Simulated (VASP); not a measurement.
NiMoIrPdW:

```
Ni Mo Pd Ir W
1.0
     4.11705    0.00000    0.00000
    -2.05853    3.56547    0.00000
     0.00000    0.00000    5.44580
Ni Mo Pd Ir W
1 1 1 1 1
Direct
  0.00000 0.00000 0.95775
  0.66667 0.33333 0.96161
  0.66667 0.33333 0.46295
  0.33333 0.66667 0.72572
  0.33333 0.66667 0.23642
```

```yaml
Program: VASP 6.6.1
Task: relaxation of cell and atoms
Functional: RPBE
Potentials_or_basis: VASP PAW PBE potentials, release 64 (Ni, Mo_sv, Pd, Ir, W_sv)
Cutoff: 600 eV
k_mesh: 6 × 6 × 4
Occupations: fermi-dirac, width 0.05 eV
Spin: collinear spin, ferromagnetic start
Starting_moments: "[1.0, 1.0, 0.0, 0.6, 0.0] μB"
```

At the start: pressure 3.9 GPa; volume 15.99 Å³/atom.

**Question.** Where does the relaxation end?

**Answer.** Over 11 steps the energy falls by 3.8 meV/atom and the volume is 16.27 Å³/atom (+1.8 %); space group P3m1 (No. 156, to 0.1 Å) before and after; moment 0.00 μB per cell.

Step by step:
```
step  energy change (eV)  largest force (eV/Å)  pressure (GPa)  volume (Å³)
   1              0.0000                0.1943            3.92        79.94
   2              0.0580                0.1702           -7.38        84.55
   3             -0.0179                0.1373           -0.07        81.41
   4             -0.0188                0.0418           -0.06        81.40
   5             -0.0190                0.0559           -0.04        81.39
   6             -0.0191                0.0236            0.01        81.34
   7             -0.0191                0.0164            0.14        81.32
   8             -0.0191                0.0264           -0.18        81.44
   9             -0.0192                0.0119           -0.01        81.36
  10             -0.0192                0.0122            0.01        81.36
  11             -0.0192                0.0087           -0.02        81.37
```

Final structure:
```
Ni Mo Pd Ir W
1.0
     4.14132    0.00000    0.00000
    -2.07066    3.58649    0.00000
     0.00000    0.00000    5.47856
Ni Mo Pd Ir W
1 1 1 1 1
Direct
  0.00000 0.00000 0.95653
  0.66667 0.33333 0.96390
  0.66667 0.33333 0.46412
  0.33333 0.66667 0.72526
  0.33333 0.66667 0.23464
```

Caveat: the moments typed at the start vanished in this run; the PAW data sets were made with another functional, which shifts forces and pressure a little.

The RPBE cell relaxation behind this (5 atoms in its input) took 22 min (wall time) on 4 MPI ranks of virtual AMD Turin. Launch command: `mpirun -np 4 vasp_std > vasp.out`. The host was shared with other jobs, which can slow a run.
